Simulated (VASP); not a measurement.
Write the native input for VASP 6.6.1 that does the following.

- Task: single point
- Functional: PBE
- Potentials or basis: VASP PAW PBE potentials, release 64 (Cu_sv_GW, O)
- Cutoff: 820 eV
- k mesh: 8 × 8 × 8
- Occupations: gaussian, width 0.1 eV
- Spin: no spin polarisation
- Dipole correction: no
- Further INCAR settings: ALGO = Normal; EDIFF = 1e-06; NBANDS = 60

The structure of CuO lies in POSCAR:

```
CuO
1.0
    4.1642993779      0.0000000000      0.0000000000
    0.0000000000      4.1758848781      0.0000000000
    0.0000000000      0.0000000000      5.1512621043
Cu O
4 4
Direct
    0.2500000000      0.2500000000      0.5000000000
    0.2500000000      0.7500000000      0.0000000000
    0.7500000000      0.7500000000      0.5000000000
    0.7500000000      0.2500000000      0.0000000000
    0.5000000000      0.0000000000      0.7500000000
    0.5000000000      0.0000000000      0.2500000000
    0.0000000000      0.5000000000      0.7500000000
    0.0000000000      0.5000000000      0.2500000000
```

The input as run:

INCAR

```
ALGO = Normal
EDIFF = 1E-6
ENCUT = 820
GGA = PE
GGA_COMPAT = F
ISIF = 2
ISMEAR = 0
LASPH = T
LCHARG = F
LREAL = F
LWAVE = F
NBANDS = 60
NELM = 120
PREC = Accurate
SIGMA = 0.1
```

KPOINTS

```
k-points
0
Gamma
  8 8 8
```

Potentials or basis: VASP PAW PBE potentials, release 64 (Cu_sv_GW, O).

Run with:

```console
$ cat potpaw_PBE.64/Cu_sv_GW/POTCAR potpaw_PBE.64/O/POTCAR > POTCAR
$ mpirun -np 1 vasp_std > vasp.out
```

Results of the run:

The pressure is -0.7 GPa. The band gap on the k mesh is zero (bands 50 and 51 overlap by 1.12 eV).

Caveat: semilocal functionals often make such compounds metallic where correlation or magnetic order opens a gap, which also shifts bond lengths.

It took 16 min on 1 thread of Intel(R) Xeon(R) 6975P-C (Granite Rapids), with other jobs on the host, peak memory 1 GiB.
